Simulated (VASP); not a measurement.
Set up this calculation in VASP 6.6.1, as the native input.

* Task: relaxation of volume and atoms at fixed shape
* Functional: PBE
* Potentials or basis: VASP PAW PBE potentials, release 64 (K_sv, Rb_sv)
* Cutoff: 500 eV
* k mesh: 4 × 4 × 4
* Occupations: methfessel-paxton, width 0.05 eV
* Spin: no spin polarisation
* Dipole correction: no
* Further INCAR settings: ALGO = Normal; EDIFF = 1e-07; IBRION = 2; EDIFFG = -0.02; NSW = 80; ISIF = 8

The structure of KRb lies in POSCAR:

```
KRb
1.0
    5.4100000000      0.0000000000      0.0000000000
    0.0000000000      5.4100000000      0.0000000000
    0.0000000000      0.0000000000      5.4100000000
K Rb
1 1
Direct
    0.0000000000      0.0000000000      0.0000000000
    0.5000000000      0.5000000000      0.5000000000
```

The input as run:

INCAR

```
SYSTEM = KRb
PREC     = Accurate       ! precision mode
ENCUT    = 500            ! plane-wave cutoff, eV
EDIFF    = 1E-7           ! SCF threshold, eV
ISMEAR   = 1              ! smearing method
SIGMA    = 0.05           ! smearing width, eV
LREAL    = .FALSE.        ! projectors in reciprocal space
LASPH    = .TRUE.         ! aspherical terms in the spheres
NELM     = 120            ! most SCF steps
ALGO     = Normal         ! electronic algorithm
ISIF     = 8              ! what is computed and relaxed
LWAVE    = .FALSE.        ! write WAVECAR
LCHARG   = .FALSE.        ! write CHGCAR
GGA      = PE             ! functional
IBRION   = 2              ! ionic algorithm
NSW      = 80             ! ionic steps
EDIFFG   = -0.02          ! ionic threshold
GGA_COMPAT= .FALSE.      
NELMIN   = 4
```

KPOINTS

```
Automatic mesh
0
G
  4 4 4
  0 0 0
```

Potentials or basis: VASP PAW PBE potentials, release 64 (K_sv, Rb_sv).

Command:

```sh
$ cat potpaw_PBE.64/K_sv/POTCAR potpaw_PBE.64/Rb_sv/POTCAR > POTCAR
$ mpirun -np 1 vasp_std > vasp.out
```

Results of the run:

| Quantity | Value |
| --- | --- |
| Relaxed volume | 82.45 Å³/atom |
| Relaxed cell | a = 5.484 Å, b = 5.484 Å, c = 5.484 Å, α = 90.00°, β = 90.00°, γ = 90.00° |
| Space group after relaxing (to 0.1 Å) | Pm-3m (No. 221) |
| Energy gained by relaxing | 1.5 meV/atom |
| Ionic steps | 3 |
| Pressure after relaxing | 0.0 GPa |
| Band gap on the k mesh | zero (bands 9 and 10 overlap by 1.78 eV) |

It took 47 s on 1 thread of Intel Xeon 8481C, on a shared host, peak memory 0.24 GiB.
